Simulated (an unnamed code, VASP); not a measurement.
One calculation of BN, two programs

```
B N
1.0
     2.56597    0.00000    0.00000
    -1.28298    2.22219    0.00000
     0.00000    0.00000    4.19775
B N
2 2
Cartesian
  0.0000 1.4815 -0.0016
  1.2830 0.7407 2.0973
  0.0000 1.4815 1.5715
  1.2830 0.7407 3.6704
```

Alike in both runs: task single point; functional HSE06; k mesh 9 × 9 × 4; no spin polarisation.

|  | VASP | unnamed code |
| --- | --- | --- |
| version | VASP 6.6.1 | unnamed code |
| potentials or method | VASP PAW PBE potentials, release 64 (B, N) | scalar-relativistic, plane waves, PAW |
| plane-wave cutoff (eV) | 520 | 420 |
| occupations | gaussian, width 0.01 eV | fixed |
| valence electrons in the cell | 16 | 16 |

The unnamed code gave:

- gap on the k mesh at the Fermi level (eV): 6.59
- least direct gap on the mesh (eV): 9.81

Which values does VASP return?

gap on the k mesh at the Fermi level (eV): 6.58; least direct gap on the mesh (eV): 9.80.

Run times:

- unnamed code: 14 s of wall time on 4 threads of an Arm Neoverse V1, started by `dft run input.yaml --threads 4 --pin off --max-ram 10240MiB --backend cpu --events-out ev --progress --plain --runs-dir out`.

Each time is that of a single run on a host shared with other jobs, which can slow it. A time includes anything else that the run computed. The unnamed code was a development build.
